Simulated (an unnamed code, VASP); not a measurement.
BP in VASP and in the unnamed code

POSCAR

```
BP
1.0
    0.0000000000      2.2002661989      2.2002661989
    2.2002661989      0.0000000000      2.2002661989
    2.2002661989      2.2002661989      0.0000000000
B P
1 1
Direct
    0.0000000000      0.0000000000      0.0000000000
    0.2500000000      0.2500000000      0.2500000000
```

The input INCAR.step1:

```
SYSTEM = BP
ALGO     = Normal         ! electronic algorithm
EDIFF    = 1E-5           ! SCF threshold, eV
ENCUT    = 520            ! plane-wave cutoff, eV
GGA      = PE             ! functional
ISIF     = 2              ! what is computed and relaxed
ISMEAR   = 0              ! smearing method
LASPH    = .True.         ! aspherical terms in the spheres
LCHARG   = .False.        ! write CHGCAR
LREAL    = .False.        ! projectors in reciprocal space
LWAVE    = .True.         ! write WAVECAR
NBANDS   = 11             ! bands
NELM     = 80             ! most SCF steps
PREC     = Accurate       ! precision mode
SIGMA    = 0.01           ! smearing width, eV
```

Contents of INCAR.step2:

```
SYSTEM = BP
ALGO     = Normal         ! electronic algorithm
EDIFF    = 1E-6           ! SCF threshold, eV
ENCUT    = 520            ! plane-wave cutoff, eV
GGA      = PE             ! functional
HFSCREEN = 0.2079         ! screening, 1/A
ISIF     = 2              ! what is computed and relaxed
ISMEAR   = 0              ! smearing method
ISTART   = 1            
LASPH    = .True.         ! aspherical terms in the spheres
LCHARG   = .False.        ! write CHGCAR
LHFCALC  = .True.         ! exact exchange
LREAL    = .False.        ! projectors in reciprocal space
LWAVE    = .False.        ! write WAVECAR
NBANDS   = 11             ! bands
NELM     = 80             ! most SCF steps
PREC     = Accurate       ! precision mode
PRECFOCK = Normal       
SIGMA    = 0.01           ! smearing width, eV
```

Contents of KPOINTS:

```
k-points
0
Gamma
  6 6 6
  0 0 0
```

Input for the unnamed code:

```yaml
crystal:
  lattice:
    - [0.0, 2.2002661989, 2.2002661989]
    - [2.2002661989, 0.0, 2.2002661989]
    - [2.2002661989, 2.2002661989, 0.0]
  atoms:
    - { symbol: B, position: [0.0, 0.0, 0.0] }
    - { symbol: P, position: [0.25, 0.25, 0.25] }
kpoints:
  mp_grid: { grid: [6, 6, 6] }
  band_path:
    path:
      - [0.0, 0.0, 0.0]
      - [-0.5, -0.5, 0.0]
      - [-0.375, -0.375, 0.25]
      - [-0.375, 0.0, 0.375]
      - [0.0, 0.0, 0.5]
      - [-0.5, -0.25, 0.25]
      - [0.0, 0.427083, 0.427083]
    npoints: 1
hamiltonian:
  xc: hse06
scf:
  occupations: { method: fixed }
  n_extra_bands: 4
output:
  forces: true
  stress: true
  eigenvalues: true
```

Change from the starting cell: hydrostatic strain -3.0%.

Alike in both runs: task single point; functional HSE06; k mesh 6 × 6 × 6; no spin polarisation.

|  | VASP | unnamed code |
| --- | --- | --- |
| version | VASP 6.6.1 | unnamed code |
| potentials or method | VASP PAW PBE potentials, release 64 (B, P) | plane waves, PAW |
| plane-wave cutoff (eV) | 520 | 420 |
| occupations | gaussian, width 0.01 eV | fixed |
| valence electrons in the cell | 8 | 8 |

|  | VASP | unnamed code | unnamed code less VASP |
| --- | --- | --- | --- |
| gap on the k mesh at the Fermi level (eV) | 1.87 | 1.87 | +0.006 |
| pressure (GPa) | 16.3 | 17.0 | +0.74 |

The unnamed code's warnings: stress exchange threshold loose, stress scf threshold loose.

Run times:

- unnamed code: 92 s of wall time on 1 NVIDIA H100 GPU, with 2 threads of an AMD EPYC 7R13 (Zen 3).

Each time is that of a single run on a host shared with other jobs, which can slow it. A time includes anything else that the run computed. The unnamed code was a development build.
